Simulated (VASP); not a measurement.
# MoS2 (m.aso) in VASP: single point with PBEsol

Aim: the single point of MoS2 (m.aso) with PBEsol.

All numbers are computed with VASP 6.6.1; they aren't measurements. Logs are shortened: lines on timing, memory, paths and dates and some standing lists are left out, and cuts for length are marked.

**1. The cell of the first run**

The cell holds a slab with vacuum, 3 atoms: a = 3.149 Å, b = 3.149 Å, c = 24.520 Å, α = 90.00°, β = 90.00°, γ = 120.00°.

**2. Single point, PBEsol, non-collinear spin, zero start, spin-orbit coupling**

INCAR reads:

```
PREC     = Accurate       # precision mode
ENCUT    = 520            # plane-wave cutoff, eV
EDIFF    = 1E-6           # SCF threshold, eV
ISMEAR   = 0              # smearing method
SIGMA    = 0.04           # smearing width, eV
LREAL    = F              # projectors in reciprocal space
LASPH    = T              # aspherical terms in the spheres
NELM     = 150            # most SCF steps
ALGO     = Normal         # electronic algorithm
ISIF     = 2              # what is computed and relaxed
LWAVE    = F              # write WAVECAR
LCHARG   = T              # write CHGCAR
MAGMOM   = 0 0 0 0 0 0 0 0 0 # initial moments
LORBIT   = 11             # projections on sites
LSORBIT  = T              # spin-orbit coupling
GGA_COMPAT= F            
LORBMOM  = T            
LMAXMIX  = 4              # l up to which the mixer works
LDIPOL   = T            
IDIPOL   = 3            
DIPOL    = 0.5 0.5 0.379
GGA      = PS             # functional
LVHAR    = T            
LVACPOTAV= T            
NBANDS   = 39             # bands
```

KPOINTS reads:

```
regular mesh
0
Gamma
  12 12 1
```

POSCAR reads:

```
MoS2
1.0
    3.1489957537      0.0000000000      0.0000000000
   -1.5744978769      2.7271103191      0.0000000000
    0.0000000000      0.0000000000     24.5200000000
S Mo
2 1
Direct
    0.6666666667      0.3333333333      0.3156778734
    0.6666666667      0.3333333333      0.4420952737
    0.3333333333      0.6666666667      0.3790199389
```

Potentials or basis: VASP PAW PBE potentials, release 64 (S, Mo_sv).

Started as:

```sh
$ cat potpaw_PBE.64/S/POTCAR potpaw_PBE.64/Mo_sv/POTCAR > POTCAR
$ mpirun -np 1 vasp_ncl > vasp.out
```

OUTCAR:

```text
PREC = Accurate
   ENCUT = 520
   EDIFF = 1E-6
   ISMEAR = 0
   LREAL = F
   LASPH = T
   NELM = 150
   ISIF = 2
   LORBIT = 11
   LSORBIT = T
   GGA = PS

 ion  position               nearest neighbor table
   1  0.667  0.333  0.316-   3 2.39   3 2.39   3 2.39
   2  0.667  0.333  0.442-   3 2.39   3 2.39   3 2.39
   3  0.333  0.667  0.379-   2 2.39   2 2.39   2 2.39   1 2.39   1 2.39   1 2.39

  LATTYP: Found a hexagonal cell.
 ALAT       =     3.1489957537
 C/A-ratio  =     7.7866094202

  Lattice vectors:

 A1 = (   3.1489957537,   0.0000000000,   0.0000000000)
 A2 = (  -1.5744978769,   2.7271103191,   0.0000000000)
 A3 = (   0.0000000000,   0.0000000000,  24.5200000000)

Analysis of symmetry for initial positions (statically):
=====================================================================
 Subroutine PRICEL returns:
 Original cell was already a primitive cell.

 Routine SETGRP: Setting up the symmetry group for a
 hexagonal supercell.

 Subroutine GETGRP returns: Found  6 space group operations
 (whereof  6 operations were pure point group operations)
 out of a pool of 24 trial point group operations.

The static configuration has the point symmetry C_3v.

Analysis of symmetry for dynamics (positions and initial velocities):
=====================================================================
 Subroutine PRICEL returns:
 Original cell was already a primitive cell.

 Routine SETGRP: Setting up the symmetry group for a
 hexagonal supercell.

 Subroutine GETGRP returns: Found  6 space group operations
 (whereof  6 operations were pure point group operations)
 out of a pool of 24 trial point group operations.

The dynamic configuration has the point symmetry C_3v.

Analysis of structural, dynamic, and magnetic symmetry:
=====================================================================
 Subroutine PRICEL returns:
 Original cell was already a primitive cell.

 Routine SETGRP: Setting up the symmetry group for a
 hexagonal supercell.

 Subroutine GETGRP returns: Found  6 space group operations
 (whereof  6 operations were pure point group operations)
 out of a pool of 24 trial point group operations.

The overall configuration has the point symmetry C_3v.

 Subroutine INISYM returns: Found  6 space group operations
 (whereof  6 operations are pure point group operations),
 and found     1 'primitive' translations
[... 1166 lines left out ...]
      1.57450      0.90904      7.74042         0.000000      0.000000     -0.061100
      1.57450      0.90904     10.84018        -0.000000     -0.000000      0.164943
     -0.00000      1.81807      9.29357        -0.000000      0.000000     -0.103843
 -----------------------------------------------------------------------------------
    total drift:                                0.000000     -0.000000     -0.000002

  FREE ENERGIE OF THE ION-ELECTRON SYSTEM (eV)
  ---------------------------------------------------
  free  energy   TOTEN  =       -23.5221482482 eV

  energy  without entropy=      -23.5221482482  energy(sigma->0) =      -23.52214825

 vacuum level on the upper side and lower side of the slab         3.231         3.225

 orbital moment (x)

 # of ion     p       d       tot
 ----------------------------------------
  1         0.000   0.000   0.000
  2        -0.000   0.000  -0.000
  3        -0.000  -0.000  -0.000
 ----------------------------------------
            0.000  -0.000   0.000

 orbital moment (y)

 # of ion     p       d       tot
 ----------------------------------------
  1         0.000   0.000   0.000
  2         0.000   0.000   0.000
  3         0.000  -0.000  -0.000
 ----------------------------------------
            0.000  -0.000   0.000

 orbital moment (z)

 # of ion     p       d       tot
 ----------------------------------------
  1         0.000   0.000   0.000
  2         0.000   0.000   0.000
  3         0.000   0.000   0.000
 ----------------------------------------
            0.000   0.000   0.000

 Spin-Orbit-Coupling matrix elements

 Ion:    1  E_soc:     -0.0022332
 l=   1
     0.0000000    -0.0003590    -0.0003986
    -0.0003590     0.0000000    -0.0003590
    -0.0003986    -0.0003590     0.0000000
 l=   2
     0.0000000     0.0000000     0.0000000     0.0000000     0.0000000
     0.0000000     0.0000000     0.0000000     0.0000000     0.0000000
     0.0000000     0.0000000     0.0000000     0.0000000     0.0000000
     0.0000000     0.0000000     0.0000000     0.0000000     0.0000000
     0.0000000     0.0000000     0.0000000     0.0000000     0.0000000
 l=   3
     0.0000000     0.0000000     0.0000000     0.0000000     0.0000000     0.0000000     0.0000000
     0.0000000     0.0000000     0.0000000     0.0000000     0.0000000     0.0000000     0.0000000
     0.0000000     0.0000000     0.0000000     0.0000000     0.0000000     0.0000000     0.0000000
     0.0000000     0.0000000     0.0000000     0.0000000     0.0000000     0.0000000     0.0000000
[... 29 lines left out ...]
 l=   2
     0.0000000    -0.0004662     0.0000000    -0.0004662    -0.0020830
    -0.0004662     0.0000000    -0.0015145    -0.0003965    -0.0004662
     0.0000000    -0.0015145     0.0000000    -0.0015145     0.0000000
    -0.0004662    -0.0003965    -0.0015145     0.0000000    -0.0004662
    -0.0020830    -0.0004662     0.0000000    -0.0004662     0.0000000
 l=   3
     0.0000000     0.0000000     0.0000000     0.0000000     0.0000000     0.0000000     0.0000000
     0.0000000     0.0000000     0.0000000     0.0000000     0.0000000     0.0000000     0.0000000
     0.0000000     0.0000000     0.0000000     0.0000000     0.0000000     0.0000000     0.0000000
     0.0000000     0.0000000     0.0000000     0.0000000     0.0000000     0.0000000     0.0000000
     0.0000000     0.0000000     0.0000000     0.0000000     0.0000000     0.0000000     0.0000000
     0.0000000     0.0000000     0.0000000     0.0000000     0.0000000     0.0000000     0.0000000
     0.0000000     0.0000000     0.0000000     0.0000000     0.0000000     0.0000000     0.0000000

 total charge

# of ion       s       p       d       tot
------------------------------------------
    1        1.357   2.330   0.000   3.687
    2        1.357   2.333   0.000   3.690
    3        2.300   6.233   3.995  12.528
--------------------------------------------------
tot          5.014  10.897   3.995  19.905

 magnetization (x)

# of ion       s       p       d       tot
------------------------------------------
    1        0.000   0.000   0.000   0.000
    2        0.000   0.000   0.000   0.000
    3        0.000   0.000  -0.000  -0.000
--------------------------------------------------
tot          0.000   0.000  -0.000  -0.000

 magnetization (y)

# of ion       s       p       d       tot
------------------------------------------
    1        0.000  -0.000   0.000  -0.000
    2        0.000   0.000   0.000   0.000
    3       -0.000   0.000  -0.000  -0.000
--------------------------------------------------
tot         -0.000  -0.000  -0.000  -0.000

 magnetization (z)

# of ion       s       p       d       tot
------------------------------------------
    1       -0.000  -0.000   0.000  -0.000
    2        0.000   0.000   0.000   0.000
    3        0.000   0.000   0.000   0.000
--------------------------------------------------
tot          0.000  -0.000   0.000   0.000
```

Wall time 22 min (1 thread of Intel Xeon Platinum 8259CL at 2.50GHz (Skylake/Cascade Lake), shared host); peak memory 0.99 GiB.

Results:

| Property | Result |
| --- | --- |
| Free energy | -23.5221 eV |
| Largest force | 0.165 eV/Å |
| Net moment | 0.00 μB per cell |
| Valence electrons inside the program's atomic spheres | S 3.69; Mo 12.53 |

Forces on the atoms (eV/Å):
```
S    0.000  0.000 -0.061
S    0.000  0.000  0.165
Mo   0.000  0.000 -0.104
```

Moments on the atoms (μB; x, y, z):
```
S   0.00 0.00 0.00
S   0.00 0.00 0.00
Mo  0.00 0.00 0.00
```

Caveat: the PAW data sets were made with another functional, which shifts forces and pressure a little.
